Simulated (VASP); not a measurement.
A run of VASP 6.6.1:

Contents of INCAR:

```
SYSTEM = BN
PREC = Accurate
ENCUT = 520
EDIFF = 1E-6
ISMEAR = 0
SIGMA = 0.02
LREAL = .False.
LASPH = .True.
NELM = 120
ALGO = Normal
ISIF = 2
LWAVE = .False.
LCHARG = .False.
LDIPOL = .True.
IDIPOL = 3
DIPOL = 0.5 0.5 0.500
GGA = CA
NBANDS = 11
GGA_COMPAT = .False.
NELMDL = -8
```

The input KPOINTS:

```
Automatic mesh
0
Gamma
  12 12 1
  0 0 0
```

The input POSCAR:

```
BN
1.0
    2.3010000000      0.0000000000      0.0000000000
   -1.1505000000      1.9927244541      0.0000000000
    0.0000000000      0.0000000000     28.0000000000
B N
1 1
Direct
    0.3333333333      0.6666666667      0.5000000000
    0.6666666667      0.3333333333      0.5000000000
```

Potentials or basis: VASP PAW LDA potentials, release 64 (B, N).

The run is started by

```bash
$ cat potpaw_LDA.64/B/POTCAR potpaw_LDA.64/N/POTCAR > POTCAR
$ mpirun -np 1 vasp_std > vasp.out
```

Hardware: 1 thread of Intel(R) Xeon(R) Platinum 8375C CPU @ 2.90GHz (Ice Lake), on a shared host.

Estimate the wall time of this run.

It took 33 s on 1 thread of Intel(R) Xeon(R) Platinum 8375C CPU @ 2.90GHz (Ice Lake), with other jobs on the host, peak memory 0.2 GiB. Counts: scf iterations 24, k points 19.
